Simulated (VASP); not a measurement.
Set up this calculation in VASP 6.6.1, as the native input.

| Property | Result |
| --- | --- |
| Task | single point |
| Functional | PBE |
| Potentials or basis | VASP PAW PBE potentials, release 64 (Zr_sv, O, F, H) |
| Cutoff | 520 eV |
| k mesh | 1 × 1 × 1 |
| Occupations | gaussian, width 0.03 eV |
| Spin | no spin polarisation |
| Dipole correction | no |
| Further INCAR settings | LREAL = Auto; ALGO = Normal; EDIFF = 1e-06; NBANDS = 375; NELMDL = -8 |

The structure of Zr27HO54F lies in POSCAR:

```
Zr27HO54F
1.0
   10.7975205487      0.0000000000      0.0000000000
    5.3987602744      9.3509270931      0.0000000000
    0.0000000000      0.0000000000     22.8467821754
Zr O F H
27 54 1 1
Direct
    0.1111111100      0.1111111100      0.1415813500
    0.4444444400      0.1111111100      0.1415813500
    0.7777777800      0.1111111100      0.1415813500
    0.1111111100      0.4444444400      0.1415813500
    0.4444444400      0.4444444400      0.1415813500
    0.7777777800      0.4444444400      0.1415813500
    0.1111111100      0.7777777800      0.1415813500
    0.4444444400      0.7777777800      0.1415813500
    0.7777777800      0.7777777800      0.1415813500
    0.8876215400      0.2228586700      0.2674388900
    0.2229647400      0.2221986100      0.2673120700
    0.5567983600      0.2258953300      0.2700132800
    0.8880420400      0.5554419800      0.2685924200
    0.2232237100      0.5550523000      0.2669879400
    0.5567992600      0.5506433000      0.2699997700
    0.8880387300      0.8898500300      0.2685909400
    0.2229730800      0.8881659000      0.2673131300
    0.5517302500      0.8908147100      0.2684109900
    0.0013509200     -0.0051941000      0.3955255800
    0.3306225500      0.0013549000      0.3944558000
    0.6676646400     -0.0049619200      0.3977360600
    0.0013872700      0.3371102600      0.3955383000
    0.3300744400      0.3296279000      0.3956706100
    0.6877777200      0.3227713400      0.4020984900
    0.0110642500      0.6611135400      0.3919112600
    0.3300583500      0.6736626900      0.3956782200
    0.6676122700      0.6705317000      0.3977074200
    0.1145976200      0.1093893800      0.4293107100
    0.4455243900      0.1101876100      0.4290887400
    0.7892775800      0.0908361000      0.4276205600
    0.1078056500      0.4441585100      0.4296063300
    0.3674188900      0.4829804300      0.4497143200
    0.7893267900      0.4531759400      0.4276323600
    0.1078167800      0.7813720200      0.4296078000
    0.4454734900      0.7776568500      0.4291010100
    0.7608079700      0.7862630900      0.4333484400
    0.8888888900      0.2222222200      0.1737381000
    0.2222222200      0.2222222200      0.1737381000
    0.5555555600      0.2222222200      0.1737381000
    0.8888888900      0.5555555600      0.1737381000
    0.2222222200      0.5555555600      0.1737381000
    0.5555555600      0.5555555600      0.1737381000
    0.8888888900      0.8888888900      0.1737381000
    0.2222222200      0.8888888900      0.1737381000
    0.5555555600      0.8888888900      0.1737381000
   -0.0020847500      0.0006688400      0.3021119700
    0.3290529500      0.0021459400      0.3010092700
    0.6618648100      0.0136948000      0.3046458800
   -0.0020750200      0.3347354500      0.3021187200
    0.3352276000      0.3300838400      0.3002728700
    0.6723980000      0.3304837100      0.2968514700
    0.0064472100      0.6634358500      0.2968110300
    0.3352509500      0.6680055400      0.3002844800
    0.6618825000      0.6577538000      0.3046291000
    0.1105248600      0.1114031000      0.2354866700
    0.4451408300      0.1085875200      0.2358421500
    0.7799248500      0.1078974500      0.2348957800
    0.1113771700      0.4418671800      0.2354956900
    0.4434532800      0.4449407700      0.2357034900
    0.7799450200      0.4454964400      0.2348888100
    0.1113855300      0.7800800500      0.2354997400
    0.4451304100      0.7796132700      0.2358420600
    0.7723016100      0.7805206500      0.2389693600
    0.8894000400      0.2219555300      0.3655325900
    0.2236153900      0.2228996800      0.3629972700
    0.5461833800      0.2514578400      0.3701425900
    0.8903088200      0.5674986400      0.3614473500
    0.2237440500      0.5547946700      0.3611186300
    0.5462629800      0.5357810700      0.3701668800
    0.8903424300      0.8755137100      0.3614477400
    0.2235905400      0.8868465100      0.3629948100
    0.5542787800      0.8894924700      0.3607693900
    0.0000000000      0.0000000000      0.1094246000
    0.3333333300      0.0000000000      0.1094246000
    0.6666666700      0.0000000000      0.1094246000
    0.0000000000      0.3333333300      0.1094246000
    0.3333333300      0.3333333300      0.1094246000
    0.6666666700      0.3333333300      0.1094246000
    0.0000000000      0.6666666700      0.1094246000
    0.3333333300      0.6666666700      0.1094246000
    0.6666666700      0.6666666700      0.1094246000
    0.6321935900      0.3505697800      0.4857209700
    0.4454429400      0.4439751000      0.4785192200
```

The input as run:

INCAR

```
SYSTEM = Zr27HO54F
PREC = Accurate
ENCUT = 520
EDIFF = 1E-6
ISMEAR = 0
SIGMA = 0.03
LREAL = Auto
LASPH = .TRUE.
NELM = 120
ALGO = Normal
ISIF = 2
LWAVE = .FALSE.
LCHARG = .TRUE.
GGA = PE
LELF = .TRUE.
LVHAR = .TRUE.
NBANDS = 375
GGA_COMPAT = .FALSE.
NELMDL = -8
NCORE = 4
```

KPOINTS

```
Automatic mesh
0
G
  1 1 1
  0 0 0
```

Potentials or basis: VASP PAW PBE potentials, release 64 (Zr_sv, O, F, H).

Run with:

```console
$ cat potpaw_PBE.64/Zr_sv/POTCAR potpaw_PBE.64/O/POTCAR potpaw_PBE.64/F/POTCAR potpaw_PBE.64/H/POTCAR > POTCAR
$ mpirun -np 4 vasp_gam > vasp.out
```

It gave:

```
Largest force          : 0.635 eV/Å
Band gap on the k mesh : 3.84 eV
```

Caveat: the k points lie up to 0.67 Å⁻¹ apart; there is no dipole correction, which matters where the two faces differ.

Run time: 13 min on 4 MPI ranks on Intel(R) Xeon(R) Platinum 8375C CPU @ 2.90GHz (Ice Lake), on a shared host, peak memory 0.71 GiB a rank.
